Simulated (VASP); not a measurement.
A run of VASP 6.6.1 is set up as follows.

Contents of INCAR:

```
  PREC = Accurate
  ENCUT = 600
  EDIFF = 1E-7
  ISMEAR = 0
  SIGMA = 0.1
  LREAL = False
  LASPH = True
  NELM = 120
  ALGO = Normal
  ISIF = 3
  LWAVE = False
  LCHARG = False
  GGA = PS
  IBRION = 2
  NSW = 80
  EDIFFG = -0.05
  GGA_COMPAT = False
  NELMIN = 4
```

File KPOINTS:

```
regular mesh
0
Gamma
  6 6 4
```

POSCAR

```
ZrC
1.0
    3.2060389423      0.0000000000      0.0000000000
   -1.6030194712      2.7765111696      0.0000000000
    0.0000000000      0.0000000000      5.5131287332
Zr C
2 2
Direct
    0.6666666667      0.3333333333      0.7500035661
    0.3333333333      0.6666666667      0.2499964339
    0.0000000000      0.0000000000      0.0000000000
    0.0000000000      0.0000000000      0.5000000000
```

Potentials or basis: VASP PAW PBE potentials, release 64 (Zr_sv, C).

Command:

```console
$ cat potpaw_PBE.64/Zr_sv/POTCAR potpaw_PBE.64/C/POTCAR > POTCAR
$ mpirun -np 1 vasp_std > vasp.out
```

(1) Estimate the relaxed cell.

(2) Predict the space group after relaxing (to 0.1 Å).

(3) What does it give for the relaxed volume?

(4) Estimate the band gap on the k mesh.

Answers

(1) a = 3.340 Å, b = 3.340 Å, c = 5.274 Å, α = 90.00°, β = 90.00°, γ = 120.00°.

(2) P6_3/mmc (No. 194).

(3) 12.74 Å³/atom.

(4) zero (bands 16 and 17 overlap by 1.24 eV).

Caveat: the k points lie up to 0.36 Å⁻¹ apart in the final cell, too coarse for converged energies and pressures of a metal; the PAW data sets were made with another functional, which shifts forces and pressure a little.

Timing: the PBEsol cell relaxation behind this (4 atoms in its input) took 2.1 min (wall time) on one MPI rank of AMD EPYC 7R13 (Zen 3). The host was shared, so the time is rough.
